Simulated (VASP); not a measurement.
# LiCeBr2Cl6 (Fm-3m) in VASP: notebook

The runs below take LiCeBr2Cl6 through single point, with PBE, r2SCAN.

Program: VASP 6.6.1. These are calculated values, not measurements. Logs are shortened: lines on timing, memory, paths and dates and some standing lists are left out, and cuts for length are marked.

**1. The cell of the first run**

Symmetry: Fm-3m, No. 225, cubic system. The conventional cell has a = 10.259 Å, b = 10.259 Å, c = 10.259 Å, α = 90.00°, β = 90.00°, γ = 90.00°. Ce (site symmetry m-3m) has 6 Cl at 2.57 Å within 3.4 Å. Within 3.4 Å of Cl (site symmetry 4mm) lie 1 Li at 2.56 Å and 1 Ce at 2.57 Å. Within 3.4 Å of Li (site symmetry m-3m) lie 6 Cl at 2.56 Å. Within 4.8 Å of Br (site symmetry -43m) lie 12 Cl at 3.63 Å and 4 Ce at 4.44 Å and 4 Li at 4.44 Å.

**2. Single point, PBE**

INCAR reads:

```
SYSTEM = LiCeBr2Cl6
ALGO = Normal
EDIFF = 1E-7
ENCUT = 520
GGA = PE
ISIF = 2
ISMEAR = -1
LASPH = .True.
LCHARG = .False.
LREAL = .False.
LWAVE = .False.
NBANDS = 46
NELM = 80
PREC = Accurate
SIGMA = 0.0128
```

KPOINTS reads:

```
k-points
0
Gamma
  3 3 3
  0 0 0
```

POSCAR reads:

```
LiCeBr2Cl6
1.0
    0.0000000000      5.1292900000      5.1292900000
    5.1292900000      0.0000000000      5.1292900000
    5.1292900000      5.1292900000      0.0000000000
Ce Cl Li Br
1 6 1 2
Direct
    0.0000000000      0.0000000000      0.0000000000
    0.7495400000      0.2504600000      0.2504600000
    0.2504600000      0.7495400000      0.2504600000
    0.2504600000      0.7495400000      0.7495400000
    0.7495400000      0.2504600000      0.7495400000
    0.2504600000      0.2504600000      0.7495400000
    0.7495400000      0.7495400000      0.2504600000
    0.5000000000      0.5000000000      0.5000000000
    0.2500000000      0.2500000000      0.2500000000
    0.7500000000      0.7500000000      0.7500000000
```

Potentials or basis: VASP PAW PBE potentials, release 64 (Ce, Cl, Li_sv, Br).

The run is started by

```sh
> cat potpaw_PBE.64/Ce/POTCAR potpaw_PBE.64/Cl/POTCAR potpaw_PBE.64/Li_sv/POTCAR potpaw_PBE.64/Br/POTCAR > POTCAR
> mpirun -np 1 vasp_std > vasp.out
```

OUTCAR:

```text
SYSTEM = LiCeBr2Cl6
   EDIFF = 1E-7
   ENCUT = 520
   GGA = PE
   ISIF = 2
   ISMEAR = -1
   LASPH = .True.
   LREAL = .False.
   NELM = 80
   PREC = Accurate

 ion  position               nearest neighbor table
   1  0.000  0.000  0.000-   2 2.57   3 2.57   4 2.57   5 2.57   6 2.57   7 2.57
   2  0.750  0.250  0.250-   8 2.56   1 2.57
   3  0.250  0.750  0.250-   8 2.56   1 2.57
   4  0.250  0.750  0.750-   8 2.56   1 2.57
   5  0.750  0.250  0.750-   8 2.56   1 2.57
   6  0.250  0.250  0.750-   8 2.56   1 2.57
   7  0.750  0.750  0.250-   8 2.56   1 2.57
   8  0.500  0.500  0.500-   2 2.56   3 2.56   4 2.56   5 2.56   6 2.56   7 2.56
   9  0.250  0.250  0.250-
  10  0.750  0.750  0.750-

  LATTYP: Found a face centered cubic cell.
 ALAT       =    10.2585800000

  Lattice vectors:

 A1 = (   0.0000000000,   5.1292900000,   5.1292900000)
 A2 = (   5.1292900000,   0.0000000000,   5.1292900000)
 A3 = (   5.1292900000,   5.1292900000,   0.0000000000)

Analysis of symmetry for initial positions (statically):
=====================================================================
 Subroutine PRICEL returns:
 Original cell was already a primitive cell.

 Routine SETGRP: Setting up the symmetry group for a
 face centered cubic supercell.

 Subroutine GETGRP returns: Found 48 space group operations
 (whereof 48 operations were pure point group operations)
 out of a pool of 48 trial point group operations.

The static configuration has the point symmetry O_h .

Analysis of symmetry for dynamics (positions and initial velocities):
=====================================================================
 Subroutine PRICEL returns:
 Original cell was already a primitive cell.

 Routine SETGRP: Setting up the symmetry group for a
 face centered cubic supercell.

 Subroutine GETGRP returns: Found 48 space group operations
 (whereof 48 operations were pure point group operations)
 out of a pool of 48 trial point group operations.

The dynamic configuration has the point symmetry O_h .

 Subroutine INISYM returns: Found 48 space group operations
 (whereof 48 operations are pure point group operations),
 and found     1 'primitive' translations

----------------------------------------------------------------------------------------

                                     Primitive cell

  volume of cell :     269.8993

  direct lattice vectors                    reciprocal lattice vectors
     0.000000000  5.129290000  5.129290000    -0.097479378  0.097479378  0.097479378
     5.129290000  0.000000000  5.129290000     0.097479378 -0.097479378  0.097479378
     5.129290000  5.129290000  0.000000000     0.097479378  0.097479378 -0.097479378

  length of vectors
     7.253911483  7.253911483  7.253911483     0.168839236  0.168839236  0.168839236

  position of ions in fractional coordinates (direct lattice)
     0.000000000  0.000000000  0.000000000
     0.749540000  0.250460000  0.250460000
     0.250460000  0.749540000  0.250460000
     0.250460000  0.749540000  0.749540000
     0.749540000  0.250460000  0.749540000
     0.250460000  0.250460000  0.749540000
     0.749540000  0.749540000  0.250460000
     0.500000000  0.500000000  0.500000000
     0.250000000  0.250000000  0.250000000
     0.750000000  0.750000000  0.750000000

  ion indices of the primitive-cell ions
   primitive index   ion index
                 1           1
                 2           2
                 3           3
                 4           4
                 5           5
                 6           6
                 7           7
                 8           8
                 9           9
                10          10

----------------------------------------------------------------------------------------

 KPOINTS: k-points

Automatic generation of k-mesh.
 Grid dimensions read from file:
 generate k-points for:    3    3    3

 Generating k-lattice:

  Cartesian coordinates                     Fractional coordinates (reciprocal lattice)
    -0.032493126  0.032493126  0.032493126     0.333333333  0.000000000  0.000000000
     0.032493126 -0.032493126  0.032493126     0.000000000  0.333333333  0.000000000
     0.032493126  0.032493126 -0.032493126     0.000000000  0.000000000  0.333333333

  Length of vectors
     0.056279745  0.056279745  0.056279745

  Shift w.r.t. Gamma in fractional coordinates (k-lattice)
     0.000000000  0.000000000  0.000000000

 Subroutine IBZKPT returns following result:
 ===========================================

 Found      4 irreducible k-points:

 Following reciprocal coordinates:
            Coordinates               Weight
  0.000000  0.000000  0.000000      1.000000
  0.333333  0.000000  0.000000      8.000000
  0.333333  0.333333  0.000000      6.000000
 -0.333333  0.333333  0.000000     12.000000
   k-points           NKPTS =      4   k-points in BZ     NKDIM =      4   number of bands    NBANDS=     46
   number of dos      NEDOS =    301   number of ions     NIONS =     10
   total plane-waves  NPLWV = 157464
   dimension x,y,z NGX =    54 NGY =   54 NGZ =   54
   dimension x,y,z NGXF=   108 NGYF=  108 NGZF=  108
   ions per type =               1   6   1   2
   NGX,Y,Z   is equivalent  to a cutoff of  12.38, 12.38, 12.38 a.u.
   NGXF,Y,Z  is equivalent  to a cutoff of  24.75, 24.75, 24.75 a.u.
 SYSTEM =  LiCeBr2Cl6
   PREC   = accura    normal or accurate (medium, high low for compatibility)
   ISTART =      0    job   : 0-new  1-cont  2-samecut
   ICHARG =      2    charge: 1-file 2-atom 10-const
   ISPIN  =      1    spin polarized calculation?
   LNONCOLLINEAR =      F non collinear calculations
   LSORBIT =      F    spin-orbit coupling
   LASPH  =      T    aspherical Exc in radial PAW
   ENCUT  =  520.0 eV  38.22 Ry    6.18 a.u.  13.49 13.49 13.49*2*pi/ulx,y,z
   NELM   =     80;   NELMIN=  2; NELMDL= -5     # of ELM steps
   EDIFF  = 0.1E-06   stopping-criterion for ELM
   LREAL  =      F    real-space projection
   EDIFFG = 0.1E-05   stopping-criterion for IOM
   NSW    =      0    number of steps for IOM
   IBRION =     -1    ionic relax: 0-MD 1-quasi-New 2-CG
   NFREE  =      0    steps in history (QN), initial steepest desc. (CG)
   ISIF   =      2    stress and relaxation
   ISYM   =      2    0-nonsym 1-usesym 2-fastsym
   POTIM  = 0.5000    time-step for ionic-motion
   TEBEG  =    0.0;   TEEND  =   0.0 temperature during run
   PSTRESS=    0.0 pullay stress
   NELECT =      71.0000    total number of electrons
   NUPDOWN=      -1.0000    fix difference up-down
   EMIN   =  10.00;   EMAX   =-10.00  energy-range for DOS
   EFERMI =   0.00;   METHOD = LEGACY
   ISMEAR =    -1;   SIGMA  =   0.01  broadening in eV -4-tet -1-fermi 0-gaus
   EFERMI_NEDOS =   21; number of points for ismear=-14 and -15
   IALGO  =     38    algorithm
   IMIX   =      4    mixing-type and parameters
     AMIX     =   0.40;   BMIX     =  1.00
     AMIX_MAG =   1.60;   BMIX_MAG =  1.00
  volume/ion in A,a.u.               =      26.99       182.14
  Fermi-wavevector in a.u.,A,eV,Ry     =   1.048963  1.982254 14.970822  1.100324
  Thomas-Fermi vector in A             =   2.183907
   LORBIT       =      0    0 simple, 1 ext, 2 COOP (PROOUT), +10 PAW based schemes
   GGA     = PE    functional components
[... 5 lines left out ...]
 non-spin polarized calculation
  energy-cutoff  :      520.00
  volume of cell :      269.90
 maximum number of plane-waves:      7343
 NGX is ok and might be reduce to    54
   NGX = 27   NGY = 27   NGZ = 27

 number of electron      70.9999987 magnetization

 Free energy of the ion-electron system (eV)
  ---------------------------------------------------
  ext. energy  EPLUGINS =         0.00000000
  ---------------------------------------------------
  free energy    TOTEN  =       -31.96319972 eV

  energy without entropy =      -31.94336602  energy(sigma->0) =      -31.95328287

 E-fermi :   0.1910     XC(G=0):  -8.3699

 val. band max:        0.1788149323   @ k =   0.3333   0.3333   0.0000
 cond. band min:       0.2280148814   @ k =   0.3333   0.0000   0.0000
 fundamental gap:      0.0491999491
 Fermi energy:         0.1909825966

 k-point     1 :       0.0000    0.0000    0.0000
  band No.  band energies     occupation
      1     -44.1036      2.00000
      2     -33.0446      2.00000
      3     -16.3843      2.00000
      4     -16.3843      2.00000
      5     -16.3843      2.00000
      6     -13.6057      2.00000
[... 38 lines left out ...]
     45       5.0556      0.00000
     46       5.0556      0.00000

 k-point     2 :       0.3333    0.0000    0.0000
  band No.  band energies     occupation
      1     -44.1035      2.00000
      2     -33.0445      2.00000
      3     -16.3957      2.00000
      4     -16.3811      2.00000
      5     -16.3811      2.00000
      6     -13.4349      2.00000
[... 38 lines left out ...]
     45       5.2284      0.00000
     46       5.3083      0.00000

 k-point     3 :       0.3333    0.3333    0.0000
  band No.  band energies     occupation
      1     -44.1035      2.00000
      2     -33.0445      2.00000
      3     -16.3884      2.00000
      4     -16.3857      2.00000
      5     -16.3857      2.00000
      6     -13.4156      2.00000
[... 38 lines left out ...]
     45       5.1135      0.00000
     46       5.5319      0.00000

 k-point     4 :      -0.3333    0.3333    0.0000
  band No.  band energies     occupation
      1     -44.1035      2.00000
      2     -33.0444      2.00000
      3     -16.3915      2.00000
      4     -16.3880      2.00000
      5     -16.3818      2.00000
      6     -13.3274      2.00000
[... 38 lines left out ...]
     45       5.3069      0.00000
     46       5.5157      0.00000

------------------------ aborting loop because EDIFF is reached ----------------------------------------

  FORCE on cell =-STRESS in cart. coord.  units (eV):
  Direction    XX          YY          ZZ          XY          YZ          ZX
  --------------------------------------------------------------------------------------
  -------------------------------------------------------------------------------------
  Total        3.1135217      3.1135217      3.1135217      0.0000000      0.0000000      0.0000000
  in kB       18.4825005     18.4825005     18.4825005      0.0000000      0.0000000      0.0000000
  external PRESSURE =      18.4825005 kB  Pullay stress =       0.0000000 kB

 VOLUME and BASIS-vectors are now :
 -----------------------------------------------------------------------------
  energy-cutoff  :      520.00
  volume of cell :      269.90
      direct lattice vectors                 reciprocal lattice vectors
     0.000000000  5.129290000  5.129290000    -0.097479378  0.097479378  0.097479378
     5.129290000  0.000000000  5.129290000     0.097479378 -0.097479378  0.097479378
     5.129290000  5.129290000  0.000000000     0.097479378  0.097479378 -0.097479378

 POSITION                                       TOTAL-FORCE (eV/Angst)
 -----------------------------------------------------------------------------------
      0.00000      0.00000      0.00000        -0.000000     -0.000000      0.000000
      2.56936      5.12929      5.12929         0.605514     -0.000000      0.000000
      5.12929      2.56936      5.12929        -0.000000      0.605514      0.000000
      7.68922      5.12929      5.12929        -0.605514     -0.000000      0.000000
      5.12929      7.68922      5.12929        -0.000000     -0.605514      0.000000
      5.12929      5.12929      2.56936        -0.000000     -0.000000      0.605514
      5.12929      5.12929      7.68922        -0.000000     -0.000000     -0.605514
      5.12929      5.12929      5.12929        -0.000000     -0.000000      0.000000
      2.56465      2.56465      2.56465         0.000000      0.000000      0.000000
      7.69393      7.69393      7.69393        -0.000000     -0.000000     -0.000000
 -----------------------------------------------------------------------------------
    total drift:                               -0.000000     -0.000000     -0.000000

  FREE ENERGIE OF THE ION-ELECTRON SYSTEM (eV)
  ---------------------------------------------------
  free  energy   TOTEN  =       -31.9631997174 eV

  energy  without entropy=      -31.9433660248  energy(sigma->0) =      -31.95328287
```

Run time: 6.8 min. Hardware: 1 thread of AMD EPYC 7R13, shared host; peak memory 0.4 GiB.

What came out:

| Property | Result |
| --- | --- |
| Free energy | -31.9632 eV |
| Largest force | 0.606 eV/Å |
| Band gap on the k mesh | zero (an odd number of electrons rules out a gap without spin polarisation) |

Forces on the atoms (eV/Å):
```
Ce   0.000  0.000  0.000
Cl   0.606  0.000  0.000
Cl   0.000  0.606  0.000
Cl  -0.606  0.000  0.000
Cl   0.000 -0.606  0.000
Cl   0.000  0.000  0.606
Cl   0.000  0.000 -0.606
Li   0.000  0.000  0.000
Br   0.000  0.000  0.000
Br   0.000  0.000  0.000
```

Levels at points of the mesh, in eV from the Fermi level:
```csv
k point,band 32,band 33,band 34,band 35,band 36,band 37,band 38,band 39
"(0.00, 0.00, 0.00)",0.04,0.04,0.04,0.07,0.07,0.07,1.23,1.40
```

Caveat: the cutoff is under 1.25 times the usual one of these potentials, so pressure, stress and relaxed cells hold a basis-set (Pulay) error; spin-orbit coupling is left out, which moves the levels of the heavy elements; an odd number of electrons without spin polarisation forces a metal; a magnetic or distorted state may lie lower; the run has no spin polarisation; semilocal functionals describe open f shells poorly, which spoils levels, moments and volumes.

**3. Single point, r2SCAN**

POSCAR is that of step 2.

INCAR.step1 reads:

```
SYSTEM = LiCeBr2Cl6
PREC = Accurate
ENCUT = 520
ISMEAR = -1
SIGMA = 0.0128
LREAL = .FALSE.
LASPH = .TRUE.
NELM = 80
NBANDS = 46
GGA = PE
ALGO = Normal
EDIFF = 1E-4
LWAVE = .TRUE.
LCHARG = .FALSE.
```

INCAR.step2 reads:

```
SYSTEM = LiCeBr2Cl6
PREC = Accurate
ENCUT = 520
EDIFF = 1E-7
ISMEAR = -1
SIGMA = 0.0128
LREAL = .FALSE.
LASPH = .TRUE.
NELM = 80
ALGO = Normal
ISIF = 2
LWAVE = .FALSE.
LCHARG = .FALSE.
METAGGA = R2SCAN
LMIXTAU = .TRUE.
NBANDS = 46
ISTART = 1
```

KPOINTS reads:

```
regular mesh
0
G
  3 3 3
  0 0 0
```

Potentials or basis: VASP PAW PBE potentials, release 64 (Ce, Cl, Li_sv, Br).

The run is started by

```sh
> cat potpaw_PBE.64/Ce/POTCAR potpaw_PBE.64/Cl/POTCAR potpaw_PBE.64/Li_sv/POTCAR potpaw_PBE.64/Br/POTCAR > POTCAR
> cp INCAR.step1 INCAR
> mpirun -np 1 vasp_std > vasp.out
> cp INCAR.step2 INCAR
> mpirun -np 1 vasp_std > vasp.out
```

It took 21 min on 1 thread of AMD EPYC 7R13, shared host; peak memory 0.46 GiB.

Results (log left out):

```
Free energy            : -107.6296 eV
Largest force          : 0.619 eV/Å
Band gap on the k mesh : zero (an odd number of electrons rules out a gap without spin polarisation)
```

Forces on the atoms (eV/Å):
```
Ce   0.000  0.000  0.000
Cl   0.619  0.000  0.000
Cl   0.000  0.619  0.000
Cl  -0.619  0.000  0.000
Cl   0.000 -0.619  0.000
Cl   0.000  0.000  0.619
Cl   0.000  0.000 -0.619
Li   0.000  0.000  0.000
Br   0.000  0.000  0.000
Br   0.000  0.000  0.000
```

Levels at points of the mesh, in eV from the Fermi level:
```
           k point  band 32  band 33  band 34  band 35  band 36  band 37  band 38  band 39
(0.00, 0.00, 0.00)     0.04     0.04     0.04     0.07     0.07     0.07     1.41     1.61
```

Caveat: the cutoff is under 1.25 times the usual one of these potentials, so pressure, stress and relaxed cells hold a basis-set (Pulay) error; the PAW data sets were made with another functional, which shifts forces and pressure a little; spin-orbit coupling is left out, which moves the levels of the heavy elements; an odd number of electrons without spin polarisation forces a metal; a magnetic or distorted state may lie lower; the run has no spin polarisation; semilocal functionals describe open f shells poorly, which spoils levels, moments and volumes. With open d or f shells a metallic result of r2SCAN can be an artefact of self-interaction; +U or a hybrid may open a gap.
